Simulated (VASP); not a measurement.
# CoO (Fm-3m) in VASP: single point with PBE

Aim: the single point of CoO with PBE.

Program: VASP 6.6.1. These are calculated values, not measurements. Logs are shortened: lines on timing, memory, paths and dates and some standing lists are left out, and cuts for length are marked.

## Step 1: The cell of the first run

It takes space group Fm-3m (No. 225, cubic). The conventional cell has a = 4.331 Å, b = 4.331 Å, c = 4.331 Å, α = 90.00°, β = 90.00°, γ = 90.00°. Within 2.9 Å of Co (site symmetry m-3m) lie 6 O at 2.17 Å. Within 2.9 Å of O (site symmetry m-3m) lie 6 Co at 2.17 Å.

## Step 2: Single point, PBE, collinear spin, ferromagnetic start

INCAR reads:

```
SYSTEM = CoO
ALGO = Normal
EDIFF = 1E-6
ENCUT = 600
GGA = PE
GGA_COMPAT = .False.
ISIF = 2
ISMEAR = -1
ISPIN = 2
LASPH = .True.
LCHARG = .False.
LMAXMIX = 4
LORBIT = 11
LREAL = .False.
LWAVE = .False.
MAGMOM = 3 0
NBANDS = 18
NELM = 200
PREC = Accurate
SIGMA = 0.1
```

KPOINTS reads:

```
k-points
0
Gamma
  9 9 9
  0 0 0
```

POSCAR reads:

```
CoO
1.0
    0.0000000000      2.1654429000      2.1654429000
    2.1654429000      0.0000000000      2.1654429000
    2.1654429000      2.1654429000      0.0000000000
Co O
1 1
Direct
    0.0000000000      0.0000000000      0.0000000000
    0.5000000000      0.5000000000      0.5000000000
```

Potentials or basis: VASP PAW PBE potentials, release 64 (Co, O).

The run is started by

```
cat potpaw_PBE.64/Co/POTCAR potpaw_PBE.64/O/POTCAR > POTCAR
mpirun -np 1 vasp_std > vasp.out
```

OUTCAR:

```text
SYSTEM = CoO
   EDIFF = 1E-6
   ENCUT = 600
   GGA = PE
   ISIF = 2
   ISMEAR = -1
   ISPIN = 2
   LASPH = .True.
   LORBIT = 11
   LREAL = .False.
   NELM = 200
   PREC = Accurate

 ion  position               nearest neighbor table
   1  0.000  0.000  0.000-   2 2.17   2 2.17   2 2.17   2 2.17   2 2.17   2 2.17
   2  0.500  0.500  0.500-   1 2.17   1 2.17   1 2.17   1 2.17   1 2.17   1 2.17

  LATTYP: Found a face centered cubic cell.
 ALAT       =     4.3308858000

  Lattice vectors:

 A1 = (   0.0000000000,   2.1654429000,   2.1654429000)
 A2 = (   2.1654429000,   0.0000000000,   2.1654429000)
 A3 = (   2.1654429000,   2.1654429000,   0.0000000000)

Analysis of symmetry for initial positions (statically):
=====================================================================
 Subroutine PRICEL returns:
 Original cell was already a primitive cell.

 Routine SETGRP: Setting up the symmetry group for a
 face centered cubic supercell.

 Subroutine GETGRP returns: Found 48 space group operations
 (whereof 48 operations were pure point group operations)
 out of a pool of 48 trial point group operations.

The static configuration has the point symmetry O_h .

Analysis of symmetry for dynamics (positions and initial velocities):
=====================================================================
 Subroutine PRICEL returns:
 Original cell was already a primitive cell.

 Routine SETGRP: Setting up the symmetry group for a
 face centered cubic supercell.

 Subroutine GETGRP returns: Found 48 space group operations
 (whereof 48 operations were pure point group operations)
 out of a pool of 48 trial point group operations.

The dynamic configuration has the point symmetry O_h .

Analysis of structural, dynamic, and magnetic symmetry:
=====================================================================
 Subroutine PRICEL returns:
 Original cell was already a primitive cell.

 Routine SETGRP: Setting up the symmetry group for a
 face centered cubic supercell.

 Subroutine GETGRP returns: Found 48 space group operations
 (whereof 48 operations were pure point group operations)
 out of a pool of 48 trial point group operations.

The overall configuration has the point symmetry O_h .

 Subroutine INISYM returns: Found 48 space group operations
 (whereof 48 operations are pure point group operations),
 and found     1 'primitive' translations

----------------------------------------------------------------------------------------

                                     Primitive cell

  volume of cell :      20.3081

  direct lattice vectors                    reciprocal lattice vectors
     0.000000000  2.165442900  2.165442900    -0.230899646  0.230899646  0.230899646
     2.165442900  0.000000000  2.165442900     0.230899646 -0.230899646  0.230899646
     2.165442900  2.165442900  0.000000000     0.230899646  0.230899646 -0.230899646

  length of vectors
     3.062398718  3.062398718  3.062398718     0.399929919  0.399929919  0.399929919

  position of ions in fractional coordinates (direct lattice)
     0.000000000  0.000000000  0.000000000
     0.500000000  0.500000000  0.500000000

  ion indices of the primitive-cell ions
   primitive index   ion index
                 1           1
                 2           2

----------------------------------------------------------------------------------------

 KPOINTS: k-points

Automatic generation of k-mesh.
 Grid dimensions read from file:
 generate k-points for:    9    9    9

 Generating k-lattice:

  Cartesian coordinates                     Fractional coordinates (reciprocal lattice)
    -0.025655516  0.025655516  0.025655516     0.111111111  0.000000000  0.000000000
     0.025655516 -0.025655516  0.025655516     0.000000000  0.111111111  0.000000000
     0.025655516  0.025655516 -0.025655516     0.000000000  0.000000000  0.111111111

  Length of vectors
     0.044436658  0.044436658  0.044436658

  Shift w.r.t. Gamma in fractional coordinates (k-lattice)
     0.000000000  0.000000000  0.000000000

 Subroutine IBZKPT returns following result:
 ===========================================

 Found     35 irreducible k-points:

 Following reciprocal coordinates:
            Coordinates               Weight
  0.000000  0.000000  0.000000      1.000000
  0.111111  0.000000  0.000000      8.000000
  0.222222  0.000000  0.000000      8.000000
  0.333333  0.000000  0.000000      8.000000
  0.444444  0.000000  0.000000      8.000000
  0.111111  0.111111  0.000000      6.000000
[... 16 lines left out ...]
 -0.333333  0.333333  0.000000     12.000000
  0.444444  0.444444  0.000000      6.000000
 [... further k-points ...]
   k-points           NKPTS =     35   k-points in BZ     NKDIM =     35   number of bands    NBANDS=     18
   number of dos      NEDOS =    301   number of ions     NIONS =      2
   total plane-waves  NPLWV =  13824
   dimension x,y,z NGX =    24 NGY =   24 NGZ =   24
   dimension x,y,z NGXF=    48 NGYF=   48 NGZF=   48
   ions per type =               1   1
   NGX,Y,Z   is equivalent  to a cutoff of  13.03, 13.03, 13.03 a.u.
   NGXF,Y,Z  is equivalent  to a cutoff of  26.06, 26.06, 26.06 a.u.
 SYSTEM =  CoO
   PREC   = accura    normal or accurate (medium, high low for compatibility)
   ISTART =      0    job   : 0-new  1-cont  2-samecut
   ICHARG =      2    charge: 1-file 2-atom 10-const
   ISPIN  =      2    spin polarized calculation?
   LNONCOLLINEAR =      F non collinear calculations
   LSORBIT =      F    spin-orbit coupling
   LASPH  =      T    aspherical Exc in radial PAW
   ENCUT  =  600.0 eV  44.10 Ry    6.64 a.u.   6.12  6.12  6.12*2*pi/ulx,y,z
   NELM   =    200;   NELMIN=  2; NELMDL= -5     # of ELM steps
   EDIFF  = 0.1E-05   stopping-criterion for ELM
   LREAL  =      F    real-space projection
   EDIFFG = 0.1E-04   stopping-criterion for IOM
   NSW    =      0    number of steps for IOM
   IBRION =     -1    ionic relax: 0-MD 1-quasi-New 2-CG
   NFREE  =      0    steps in history (QN), initial steepest desc. (CG)
   ISIF   =      2    stress and relaxation
   ISYM   =      2    0-nonsym 1-usesym 2-fastsym
   POTIM  = 0.5000    time-step for ionic-motion
   TEBEG  =    0.0;   TEEND  =   0.0 temperature during run
   PSTRESS=    0.0 pullay stress
   NELECT =      15.0000    total number of electrons
   NUPDOWN=      -1.0000    fix difference up-down
   EMIN   =  10.00;   EMAX   =-10.00  energy-range for DOS
   EFERMI =   0.00;   METHOD = LEGACY
   ISMEAR =    -1;   SIGMA  =   0.10  broadening in eV -4-tet -1-fermi 0-gaus
   EFERMI_NEDOS =   21; number of points for ismear=-14 and -15
   IALGO  =     38    algorithm
   IMIX   =      4    mixing-type and parameters
     AMIX     =   0.40;   BMIX     =  1.00
     AMIX_MAG =   1.60;   BMIX_MAG =  1.00
  volume/ion in A,a.u.               =      10.15        68.52
  Fermi-wavevector in a.u.,A,eV,Ry     =   1.479841  2.796495 29.795816  2.189931
  Thomas-Fermi vector in A             =   2.593949
   LORBIT       =     11    0 simple, 1 ext, 2 COOP (PROOUT), +10 PAW based schemes
   GGA     = PE    functional components
   LHFCALC =     F    Hartree Fock is set to
   AEXX    =    0.0000 exact exchange contribution
   IVDW    =     0    specifies the selected vdW correction
   LEPSILON=     F    determine dielectric tensor
   LRPA    =     F    only Hartree local field effects (RPA)
 spin polarized calculation
  energy-cutoff  :      600.00
  volume of cell :       20.31
 maximum number of plane-waves:       688
   NGX = 13   NGY = 13   NGZ = 13

 number of electron      15.0000000 magnetization       2.9215552

 Free energy of the ion-electron system (eV)
  ---------------------------------------------------
  ext. energy  EPLUGINS =         0.00000000
  ---------------------------------------------------
  free energy    TOTEN  =       -13.07847840 eV

  energy without entropy =      -12.95946433  energy(sigma->0) =      -13.01897137

 E-fermi :   7.2146     XC(G=0): -12.1255

 val. band max:        7.2096148684   @ k =   0.3333   0.2222   0.0000
 cond. band min:       7.2319045271   @ k =   0.4444   0.2222   0.0000
 fundamental gap:      0.0222896587
 Fermi energy:         7.2145695137

 spin component 1

 k-point     1 :       0.0000    0.0000    0.0000
  band No.  band energies     occupation
      1     -12.5280      1.00000
      2       4.0055      1.00000
      3       4.0056      1.00000
      4       4.2451      1.00000
      5       4.2451      1.00000
      6       4.2451      1.00000
[... 10 lines left out ...]
     17      27.8383      0.00000
     18      31.5442      0.00000

 k-point     2 :       0.1111    0.0000    0.0000
  band No.  band energies     occupation
      1     -12.4135      1.00000
      2       3.1912      1.00000
      3       3.2263      1.00000
      4       3.2263      1.00000
      5       4.2919      1.00000
      6       4.2919      1.00000
[... 10 lines left out ...]
     17      29.6072      0.00000
     18      33.1542      0.00000

 k-point     3 :       0.2222    0.0000    0.0000
  band No.  band energies     occupation
      1     -12.1079      1.00000
      2       1.6961      1.00000
      3       2.4420      1.00000
      4       2.4421      1.00000
      5       4.4837      1.00000
      6       4.4837      1.00000
[... 412 lines left out ...]
 k-point    23 :      -0.3333    0.3333    0.0000
  band No.  band energies     occupation
      1     -11.3316      1.00000
      2       0.7324      1.00000
      3       1.3395      1.00000
      4       1.8249      1.00000
      5       4.5311      1.00000
      6       4.9531      1.00000
[... 10 lines left out ...]
     17      35.2383      0.00000
     18      36.9309      0.00000

 k-point    24 :       0.4444    0.4444    0.0000
  band No.  band energies     occupation
      1     -11.4205      1.00000
      2       0.7733      1.00000
      3       3.1557      1.00000
      4       3.1557      1.00000
      5       3.5051      1.00000
      6       4.3093      1.00000
[... 10 lines left out ...]
     17      37.9913      0.00000
     18      37.9913      0.00000

 [... further k-points ...]

 spin component 2

 k-point     1 :       0.0000    0.0000    0.0000
  band No.  band energies     occupation
      1     -12.0310      1.00000
      2       4.8600      1.00000
      3       4.8600      1.00000
      4       4.8600      1.00000
      5       6.2241      0.99995
      6       6.2241      0.99995
[... 10 lines left out ...]
     17      28.7928      0.00000
     18      32.3452      0.00000

 k-point     2 :       0.1111    0.0000    0.0000
  band No.  band energies     occupation
      1     -11.9134      1.00000
      2       3.8961      1.00000
      3       4.4740      1.00000
      4       4.4740      1.00000
      5       6.3592      0.99981
      6       6.3592      0.99981
[... 10 lines left out ...]
     17      30.2984      0.00000
     18      34.0081      0.00000

 k-point     3 :       0.2222    0.0000    0.0000
  band No.  band energies     occupation
      1     -11.5990      1.00000
      2       2.3301      1.00000
      3       3.8089      1.00000
      4       3.8090      1.00000
      5       6.6185      0.99743
      6       6.6186      0.99743
[... 412 lines left out ...]
 k-point    23 :      -0.3333    0.3333    0.0000
  band No.  band energies     occupation
      1     -10.7761      1.00000
      2       1.4154      1.00000
      3       1.8852      1.00000
      4       3.0949      1.00000
      5       6.7195      0.99297
      6       7.0964      0.76519
[... 10 lines left out ...]
     17      35.8347      0.00000
     18      37.6556      0.00000

 k-point    24 :       0.4444    0.4444    0.0000
  band No.  band energies     occupation
      1     -10.8547      1.00000
      2       1.2270      1.00000
      3       3.6824      1.00000
      4       3.6824      1.00000
      5       5.2394      1.00000
      6       7.3441      0.21491
[... 10 lines left out ...]
     17      38.1216      0.00000
     18      38.1216      0.00000

 [... further k-points ...]

------------------------ aborting loop because EDIFF is reached ----------------------------------------

  FORCE on cell =-STRESS in cart. coord.  units (eV):
  Direction    XX          YY          ZZ          XY          YZ          ZX
  --------------------------------------------------------------------------------------
  -------------------------------------------------------------------------------------
  Total       -1.2240810     -1.2240810     -1.2240810      0.0000000     -0.0000000      0.0000000
  in kB      -96.5718464    -96.5718464    -96.5718464      0.0000000     -0.0000000      0.0000000
  external PRESSURE =     -96.5718464 kB  Pullay stress =       0.0000000 kB

 VOLUME and BASIS-vectors are now :
 -----------------------------------------------------------------------------
  energy-cutoff  :      600.00
  volume of cell :       20.31
      direct lattice vectors                 reciprocal lattice vectors
     0.000000000  2.165442900  2.165442900    -0.230899646  0.230899646  0.230899646
     2.165442900  0.000000000  2.165442900     0.230899646 -0.230899646  0.230899646
     2.165442900  2.165442900  0.000000000     0.230899646  0.230899646 -0.230899646

 POSITION                                       TOTAL-FORCE (eV/Angst)
 -----------------------------------------------------------------------------------
      0.00000      0.00000      0.00000         0.000000      0.000000     -0.000000
      2.16544      2.16544      2.16544         0.000000     -0.000000      0.000000
 -----------------------------------------------------------------------------------
    total drift:                                0.000000     -0.000000     -0.000000

  FREE ENERGIE OF THE ION-ELECTRON SYSTEM (eV)
  ---------------------------------------------------
  free  energy   TOTEN  =       -13.0784783991 eV

  energy  without entropy=      -12.9594643333  energy(sigma->0) =      -13.01897137

 total charge

# of ion       s       p       d       tot
------------------------------------------
    1        0.281   0.324   7.112   7.717
    2        1.553   3.401   0.000   4.953
--------------------------------------------------
tot          1.834   3.725   7.112  12.670

 magnetization (x)

# of ion       s       p       d       tot
------------------------------------------
    1        0.020   0.017   2.537   2.573
    2        0.027   0.267   0.000   0.294
--------------------------------------------------
tot          0.047   0.283   2.537   2.867
```

Wall time 39 s (1 thread of Intel Xeon 8481C, shared host); peak memory 0.16 GiB.

Results:

```
Free energy                                           : -13.0785 eV
Pressure                                              : -9.7 GPa
Net moment                                            : 2.92 μB per cell
Site moments                                          : Co +2.57; O +0.29 μB
Valence electrons inside the program's atomic spheres : Co 7.72; O 4.95
```

Levels at points of the mesh, in eV from the Fermi level:
Spin up:
```csv
k point,band 6,band 7,band 8,band 9,band 10,band 11,band 12,band 13
"(0.00, 0.00, 0.00)",-2.97,-2.90,-2.90,-2.90,0.77,16.71,17.77,17.77
```
Spin down:
| k point | band 2 | band 3 | band 4 | band 5 | band 6 | band 7 | band 8 | band 9 | band 10 | band 11 |
| --- | --- | --- | --- | --- | --- | --- | --- | --- | --- | --- |
| (0.00, 0.00, 0.00) | -2.35 | -2.35 | -2.35 | -0.99 | -0.99 | -0.99 | 0.14 | 0.14 | 1.30 | 16.62 |

Caveat: the cell stands under tension; a cell with one magnetic atom can't hold antiferromagnetic order, which such compounds often take; semilocal functionals often make such compounds metallic where correlation or magnetic order opens a gap, which also shifts bond lengths. With open d or f shells a metallic result of PBE can be an artefact of self-interaction; +U or a hybrid may open a gap.
